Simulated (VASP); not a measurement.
# Zr12HC12 in VASP: single point with PBE

Aim: the single point of Zr12HC12 with PBE.

Everything below comes from runs of VASP 6.6.1. Logs are shortened: lines on timing, memory, paths and dates and some standing lists are left out, and cuts for length are marked.

### 1 The cell of the first run

The cell holds a slab with vacuum, 25 atoms: a = 6.659 Å, b = 6.659 Å, c = 20.114 Å, α = 90.00°, β = 90.00°, γ = 90.00°.

### 2 Single point, PBE

The input, INCAR:

```
SYSTEM = Zr12HC12
PREC = Accurate
ENCUT = 520
EDIFF = 1E-6
ISMEAR = 0
SIGMA = 0.1
LREAL = Auto
LASPH = .TRUE.
NELM = 80
ALGO = Normal
ISIF = 2
LWAVE = .FALSE.
LCHARG = .TRUE.
LDIPOL = .TRUE.
IDIPOL = 3
DIPOL = 0.5 0.5 0.320
GGA = PE
LELF = .TRUE.
LVHAR = .TRUE.
LVACPOTAV = .TRUE.
NBANDS = 114
```

The input, KPOINTS:

```
regular mesh
0
G
  4 4 1
  0 0 0
```

The input, POSCAR:

```
Zr12HC12
1.0
    6.6589726739      0.0000000000      0.0000000000
    0.0000000000      6.6589726739      0.0000000000
    0.0000000000      0.0000000000     20.1141117803
Zr C H
12 12 1
Direct
    0.0000000000      0.0000000000      0.1988653560
    0.0000000000      0.5000000000      0.1988653560
    0.5000000000      0.0000000000      0.1988653560
    0.5000000000      0.5000000000      0.1988653560
    0.2500000000      0.2500000000      0.3124377509
    0.2500000000      0.7500000000      0.3124377509
    0.7500000000      0.2500000000      0.3124377509
    0.7500000000      0.7500000000      0.3124377509
    0.0000000000      0.0000000000      0.4247693893
    0.0000000000      0.5000000000      0.4247693893
    0.5000000000      0.0000000000      0.4247693893
    0.5000000000      0.5000000000      0.4247693893
    0.2500000000      0.2500000000      0.1988653560
    0.2500000000      0.7500000000      0.1988653560
    0.7500000000      0.2500000000      0.1988653560
    0.7500000000      0.7500000000      0.1988653560
    0.0000000000      0.0000000000      0.3121361490
    0.0000000000      0.5000000000      0.3121361490
    0.5000000000      0.0000000000      0.3121361490
    0.5000000000      0.5000000000      0.3121361490
    0.2500000000      0.2500000000      0.4282621015
    0.2500000000      0.7500000000      0.4282621015
    0.7500000000      0.2500000000      0.4282621015
    0.7500000000      0.7500000000      0.4282621015
    0.3750000000      0.3750000000      0.4967566365
```

Potentials or basis: VASP PAW PBE potentials, release 64 (Zr_sv, C, H).

Launch:

```
$ cat potpaw_PBE.64/Zr_sv/POTCAR potpaw_PBE.64/C/POTCAR potpaw_PBE.64/H/POTCAR > POTCAR
$ mpirun -np 1 vasp_std > vasp.out
```

OUTCAR:

```text
SYSTEM = Zr12HC12
   PREC = Accurate
   ENCUT = 520
   EDIFF = 1E-6
   ISMEAR = 0
   LREAL = Auto
   LASPH = .TRUE.
   NELM = 80
   ISIF = 2
   GGA = PE

 ion  position               nearest neighbor table
   1  0.000  0.000  0.199-  17 2.28  14 2.35  15 2.35  16 2.35  13 2.35   6 3.28   7 3.28   8 3.28
                             5 3.28   3 3.33   2 3.33   2 3.33   3 3.33
   2  0.000  0.500  0.199-  18 2.28  14 2.35  15 2.35  16 2.35  13 2.35   6 3.28   7 3.28   8 3.28
                             5 3.28   4 3.33   1 3.33   1 3.33   4 3.33
   3  0.500  0.000  0.199-  19 2.28  14 2.35  15 2.35  16 2.35  13 2.35   6 3.28   7 3.28   8 3.28
                             5 3.28   4 3.33   1 3.33   4 3.33   1 3.33
   4  0.500  0.500  0.199-  20 2.28  14 2.35  15 2.35  16 2.35  13 2.35   6 3.28   7 3.28   8 3.28
                             5 3.28   3 3.33   2 3.33   3 3.33   2 3.33
   5  0.250  0.250  0.312-  13 2.28  21 2.33  18 2.35  19 2.35  20 2.35  17 2.35  11 3.26  12 3.26
                             9 3.26  10 3.26   3 3.28   4 3.28   1 3.28   2 3.28   6 3.33   7 3.33
   6  0.250  0.750  0.312-  14 2.28  22 2.33  18 2.35  19 2.35  20 2.35  17 2.35  11 3.26  12 3.26
                             9 3.26  10 3.26   3 3.28   4 3.28   1 3.28   2 3.28   5 3.33   8 3.33
   7  0.750  0.250  0.312-  15 2.28  23 2.33  18 2.35  19 2.35  20 2.35  17 2.35  11 3.26  12 3.26
                             9 3.26  10 3.26   3 3.28   4 3.28   1 3.28   2 3.28   5 3.33   8 3.33
   8  0.750  0.750  0.312-  16 2.28  24 2.33  18 2.35  19 2.35  20 2.35  17 2.35  11 3.26  12 3.26
                             9 3.26  10 3.26   3 3.28   4 3.28   1 3.28   2 3.28   6 3.33   7 3.33
   9  0.000  0.000  0.425-  17 2.27  21 2.36  22 2.36  23 2.36  24 2.36   6 3.26   7 3.26   8 3.26
                             5 3.26  11 3.33  10 3.33  10 3.33  11 3.33
  10  0.000  0.500  0.425-  18 2.27  21 2.36  22 2.36  23 2.36  24 2.36   6 3.26   7 3.26   8 3.26
                             5 3.26  12 3.33   9 3.33   9 3.33  12 3.33
  11  0.500  0.000  0.425-  19 2.27  21 2.36  22 2.36  23 2.36  24 2.36   6 3.26   7 3.26   8 3.26
                             5 3.26  12 3.33   9 3.33  12 3.33   9 3.33
  12  0.500  0.500  0.425-  25 1.87  20 2.27  22 2.36  23 2.36  24 2.36  21 2.36   7 3.26   8 3.26
                             5 3.26   6 3.26  10 3.33  11 3.33  11 3.33  10 3.33
  13  0.250  0.250  0.199-   5 2.28   2 2.35   3 2.35   4 2.35   1 2.35
  14  0.250  0.750  0.199-   6 2.28   2 2.35   3 2.35   4 2.35   1 2.35
  15  0.750  0.250  0.199-   7 2.28   2 2.35   3 2.35   4 2.35   1 2.35
  16  0.750  0.750  0.199-   8 2.28   2 2.35   3 2.35   4 2.35   1 2.35
  17  0.000  0.000  0.312-   9 2.27   1 2.28   6 2.35   7 2.35   8 2.35   5 2.35
  18  0.000  0.500  0.312-  10 2.27   2 2.28   6 2.35   7 2.35   8 2.35   5 2.35
  19  0.500  0.000  0.312-  11 2.27   3 2.28   6 2.35   7 2.35   8 2.35   5 2.35
  20  0.500  0.500  0.312-  12 2.27   4 2.28   6 2.35   7 2.35   8 2.35   5 2.35
  21  0.250  0.250  0.428-   5 2.33   9 2.36  10 2.36  11 2.36  12 2.36
  22  0.250  0.750  0.428-   6 2.33   9 2.36  10 2.36  11 2.36  12 2.36
  23  0.750  0.250  0.428-   7 2.33   9 2.36  10 2.36  11 2.36  12 2.36
  24  0.750  0.750  0.428-   8 2.33   9 2.36  10 2.36  11 2.36  12 2.36
  25  0.375  0.375  0.497-  12 1.87

  LATTYP: Found a simple tetragonal cell.
 ALAT       =     6.6589726739
 C/A-ratio  =     3.0206028415

  Lattice vectors:

 A1 = (   6.6589726739,   0.0000000000,   0.0000000000)
 A2 = (   0.0000000000,   6.6589726739,   0.0000000000)
 A3 = (   0.0000000000,   0.0000000000,  20.1141117803)

Analysis of symmetry for initial positions (statically):
=====================================================================
 Subroutine PRICEL returns:
 Original cell was already a primitive cell.

 Routine SETGRP: Setting up the symmetry group for a
 simple tetragonal supercell.

 Subroutine GETGRP returns: Found  2 space group operations
 (whereof  2 operations were pure point group operations)
 out of a pool of 16 trial point group operations.

The static configuration has the point symmetry C_1h.

Analysis of symmetry for dynamics (positions and initial velocities):
=====================================================================
 Subroutine PRICEL returns:
 Original cell was already a primitive cell.

 Routine SETGRP: Setting up the symmetry group for a
 simple tetragonal supercell.

 Subroutine GETGRP returns: Found  2 space group operations
 (whereof  2 operations were pure point group operations)
 out of a pool of 16 trial point group operations.

The dynamic configuration has the point symmetry C_1h.

 Subroutine INISYM returns: Found  2 space group operations
 (whereof  2 operations are pure point group operations),
 and found     1 'primitive' translations

----------------------------------------------------------------------------------------
[... 87 lines left out ...]
     0.000000000  0.000000000  0.000000000

 Subroutine IBZKPT returns following result:
 ===========================================

 Found      7 irreducible k-points:

 Following reciprocal coordinates:
            Coordinates               Weight
  0.000000  0.000000  0.000000      1.000000
  0.250000  0.000000  0.000000      4.000000
  0.500000  0.000000  0.000000      2.000000
  0.250000  0.250000  0.000000      2.000000
 -0.250000  0.250000  0.000000      2.000000
  0.500000  0.250000  0.000000      4.000000
  0.500000  0.500000  0.000000      1.000000
   k-points           NKPTS =      7   k-points in BZ     NKDIM =      7   number of bands    NBANDS=    114
   number of dos      NEDOS =    301   number of ions     NIONS =     25
   total plane-waves  NPLWV = 375000
   dimension x,y,z NGX =    50 NGY =   50 NGZ =  150
   dimension x,y,z NGXF=   100 NGYF=  100 NGZF=  300
   ions per type =              12  12   1
   NGX,Y,Z   is equivalent  to a cutoff of  12.48, 12.48, 12.40 a.u.
   NGXF,Y,Z  is equivalent  to a cutoff of  24.97, 24.97, 24.80 a.u.
 SYSTEM =  Zr12HC12
   PREC   = accura    normal or accurate (medium, high low for compatibility)
   ISTART =      0    job   : 0-new  1-cont  2-samecut
   ICHARG =      2    charge: 1-file 2-atom 10-const
   ISPIN  =      1    spin polarized calculation?
   LNONCOLLINEAR =      F non collinear calculations
   LSORBIT =      F    spin-orbit coupling
   LASPH  =      T    aspherical Exc in radial PAW
   ENCUT  =  520.0 eV  38.22 Ry    6.18 a.u.  12.38 12.38 37.40*2*pi/ulx,y,z
   NELM   =     80;   NELMIN=  2; NELMDL= -5     # of ELM steps
   EDIFF  = 0.1E-05   stopping-criterion for ELM
   LREAL  =      T    real-space projection
   EDIFFG = 0.1E-04   stopping-criterion for IOM
   NSW    =      0    number of steps for IOM
   IBRION =     -1    ionic relax: 0-MD 1-quasi-New 2-CG
   NFREE  =      0    steps in history (QN), initial steepest desc. (CG)
   ISIF   =      2    stress and relaxation
   ISYM   =      2    0-nonsym 1-usesym 2-fastsym
   POTIM  = 0.5000    time-step for ionic-motion
   TEBEG  =    0.0;   TEEND  =   0.0 temperature during run
   PSTRESS=    0.0 pullay stress
   NELECT =     193.0000    total number of electrons
   NUPDOWN=      -1.0000    fix difference up-down
   EMIN   =  10.00;   EMAX   =-10.00  energy-range for DOS
   EFERMI =   0.00;   METHOD = LEGACY
   ISMEAR =     0;   SIGMA  =   0.10  broadening in eV -4-tet -1-fermi 0-gaus
   EFERMI_NEDOS =   21; number of points for ismear=-14 and -15
   IALGO  =     38    algorithm
   IMIX   =      4    mixing-type and parameters
     AMIX     =   0.40;   BMIX     =  1.00
     AMIX_MAG =   1.60;   BMIX_MAG =  1.00
  volume/ion in A,a.u.               =      35.68       240.75
  Fermi-wavevector in a.u.,A,eV,Ry     =   0.982854  1.857324 13.143244  0.966001
  Thomas-Fermi vector in A             =   2.113968
   LORBIT       =      0    0 simple, 1 ext, 2 COOP (PROOUT), +10 PAW based schemes
   GGA     = PE    functional components
   LHFCALC =     F    Hartree Fock is set to
   AEXX    =    0.0000 exact exchange contribution
   IVDW    =     0    specifies the selected vdW correction
   LEPSILON=     F    determine dielectric tensor
   LRPA    =     F    only Hartree local field effects (RPA)
 non-spin polarized calculation
 Gauss-broadening in eV      SIGMA  =   0.10
  energy-cutoff  :      520.00
  volume of cell :      891.90
 maximum number of plane-waves:     24115
 NGX is ok and might be reduce to    50

 dipolmoment           0.000000      0.000000     -0.876058 electrons x Angstroem

 number of electron     193.0000000 magnetization

 dipolmoment           0.000000      0.000000      0.102562 electrons x Angstroem

 Free energy of the ion-electron system (eV)
  ---------------------------------------------------
  ext. energy  EPLUGINS =         0.00000000
  ---------------------------------------------------
  free energy    TOTEN  =      -226.66920531 eV

  energy without entropy =     -226.61965459  energy(sigma->0) =     -226.64442995

 E-fermi :   0.9365     XC(G=0):  -5.1334

 val. band max:        0.9214801084   @ k =   0.5000   0.2500   0.0000
 cond. band min:       0.9703981807   @ k =   0.0000   0.0000   0.0000
 fundamental gap:      0.0489180723
 Fermi energy:         0.9364753357

 k-point     1 :       0.0000    0.0000    0.0000
  band No.  band energies     occupation
      1     -47.3899      2.00000
      2     -47.3696      2.00000
      3     -47.3614      2.00000
      4     -47.3608      2.00000
      5     -47.3402      2.00000
      6     -47.3082      2.00000
[... 766 lines left out ...]
    107       3.6481      0.00000
    108       3.6950      0.00000
 [bands above 108 left out]

------------------------ aborting loop because EDIFF is reached ----------------------------------------

  FORCE on cell =-STRESS in cart. coord.  units (eV):
  Direction    XX          YY          ZZ          XY          YZ          ZX
  --------------------------------------------------------------------------------------
  -------------------------------------------------------------------------------------
  Total      -11.3817730    -11.3817730      0.2756554      0.4698084     -1.9143639     -1.9143645
  in kB      -20.4458504    -20.4458504      0.4951786      0.8439486     -3.4389017     -3.4389027
  external PRESSURE =     -13.4655074 kB  Pullay stress =       0.0000000 kB

 VOLUME and BASIS-vectors are now :
 -----------------------------------------------------------------------------
  energy-cutoff  :      520.00
  volume of cell :      891.90
      direct lattice vectors                 reciprocal lattice vectors
     6.658972674  0.000000000  0.000000000     0.150173315  0.000000000  0.000000000
     0.000000000  6.658972674  0.000000000     0.000000000  0.150173315  0.000000000
     0.000000000  0.000000000 20.114111780     0.000000000  0.000000000  0.049716339

 POSITION                                       TOTAL-FORCE (eV/Angst)
 -----------------------------------------------------------------------------------
      0.00000      0.00000      4.00000         0.019884      0.019884      0.684704
      0.00000      3.32949      4.00000        -0.007512     -0.048531      0.528274
      3.32949      0.00000      4.00000        -0.048531     -0.007512      0.528274
      3.32949      3.32949      4.00000        -0.021901     -0.021901      0.688163
      1.66474      1.66474      6.28441         0.194781      0.194781     -0.161013
      1.66474      4.99423      6.28441        -0.058230      0.024875      0.005974
[... 17 lines left out ...]
      4.99423      4.99423      8.61411         0.044422      0.044422     -0.058494
      2.49711      2.49711      9.99182        -1.141205     -1.141205      0.013577
 -----------------------------------------------------------------------------------
    total drift:                                0.000023      0.000023     -0.045245

  FREE ENERGIE OF THE ION-ELECTRON SYSTEM (eV)
  ---------------------------------------------------
  free  energy   TOTEN  =      -226.6692053073 eV

  energy  without entropy=     -226.6196545914  energy(sigma->0) =     -226.64442995

 vacuum level on the upper side and lower side of the slab         4.956         4.537
```

It took 71 min on 1 thread of Intel Xeon 8259CL, shared host; peak memory 1 GiB.

What came out:

```
Free energy            : -226.6692 eV
Largest force          : 1.614 eV/Å
Band gap on the k mesh : zero (an odd number of electrons rules out a gap without spin polarisation)
```

Forces on the atoms (eV/Å):
```
Zr   0.020  0.020  0.685
Zr  -0.008 -0.049  0.528
Zr  -0.049 -0.008  0.528
Zr  -0.022 -0.022  0.688
Zr   0.195  0.195 -0.161
Zr  -0.058  0.025  0.006
Zr   0.025 -0.058  0.006
Zr   0.116  0.116  0.041
Zr  -0.099 -0.099 -0.028
Zr  -0.230  0.205  0.094
Zr   0.205 -0.230  0.094
Zr   1.100  1.100 -0.378
C    0.028  0.028 -0.570
C    0.039  0.028 -0.603
C    0.028  0.039 -0.603
C    0.020  0.020 -0.564
C   -0.058 -0.058 -0.038
C    0.006  0.000  0.078
C    0.000  0.006  0.078
C   -0.220 -0.220 -0.323
C   -0.165 -0.165  0.805
C   -0.001  0.223 -0.160
C    0.223 -0.001 -0.160
C    0.044  0.044 -0.058
H   -1.141 -1.141  0.014
```

Levels at points of the mesh, in eV from the Fermi level:
```
           k point  band 95  band 96  band 97  band 98  band 99  band 100
(0.00, 0.00, 0.00)    -0.02     0.03     0.04     0.34     0.62      0.76
(0.50, 0.00, 0.00)    -1.27    -1.20    -0.05     0.69     0.91      1.60
(0.50, 0.50, 0.00)    -0.79    -0.77     0.07     0.52     0.56      0.60
```

Caveat: an odd number of electrons without spin polarisation forces a metal; a magnetic or distorted state may lie lower.

The gap in the log of VASP goes by the Fermi energy; the results here count the filled bands.